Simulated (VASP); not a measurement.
Set up this calculation in VASP 6.6.1, as the native input.

| Item | Value |
| --- | --- |
| Task | single point |
| Functional | PBE |
| Dispersion | D3(BJ) |
| Potentials or basis | VASP PAW PBE potentials, release 64 (Sn_d, O) |
| Cutoff | 520 eV |
| k mesh | 7 × 7 × 1 |
| Occupations | gaussian, width 0.05 eV |
| Spin | no spin polarisation |
| Dipole correction | yes |
| Further INCAR settings | ALGO = Normal; EDIFF = 1e-06; NBANDS = 50; NELMDL = -8 |

The structure of SnO lies in POSCAR:

```
SnO
1.0
    3.8201629585      0.0000000000      0.0000000000
    0.0000000000      3.8201629585      0.0000000000
    0.0000000000      0.0000000000     22.2260830948
Sn O
4 4
Direct
    0.7500000000      0.2500000000      0.2024648239
    0.2500000000      0.7500000000      0.3081487862
    0.5833333333      1.2500000000      0.4284720523
    1.0833333333      0.7500000000      0.5341519162
    0.2500000000      0.2500000000      0.2552875812
    0.7500000000      0.7500000000      0.2555029792
    1.0833333333      1.2500000000      0.4811167535
    0.5833333333      0.7500000000      0.4813320878
```

This cell differs from its parent crystal: layers slid over each other, then relaxed in part.

These files were run (other wordings do the same):

INCAR

```
SYSTEM = SnO
PREC = Accurate ; ENCUT = 520
EDIFF = 1E-6 ; ISMEAR = 0
SIGMA = 0.05 ; LREAL = .FALSE.
LASPH = .TRUE. ; NELM = 120
ALGO = Normal ; ISIF = 2
LWAVE = .FALSE. ; LCHARG = .TRUE.
LDIPOL = .TRUE. ; IDIPOL = 3
DIPOL = 0.5 0.5 0.368 ; GGA = PE
IVDW = 12 ; LELF = .TRUE.
LVHAR = .TRUE. ; LVACPOTAV = .TRUE.
NBANDS = 50 ; GGA_COMPAT = .FALSE.
NELMDL = -8
```

KPOINTS

```
regular mesh
0
G
  7 7 1
  0 0 0
```

Potentials or basis: VASP PAW PBE potentials, release 64 (Sn_d, O).

Launch:

```sh
$ cat potpaw_PBE.64/Sn_d/POTCAR potpaw_PBE.64/O/POTCAR > POTCAR
$ mpirun -np 1 vasp_std > vasp.out
```

Results of the run:

| Quantity | Value |
| --- | --- |
| Largest force | 0.161 eV/Å |
| Band gap on the k mesh | 1.35 eV (least direct gap 2.27 eV) |
| Dispersion energy per atom | -0.178 eV |

Caveat: the cell differs from its parent crystal (layers slid over each other, then relaxed in part); spin-orbit coupling is left out, which moves the levels of the heavy elements.

It took 10 min on 1 thread of Oxide Virtual Turin-like Processor (shared host), peak memory 0.43 GiB.
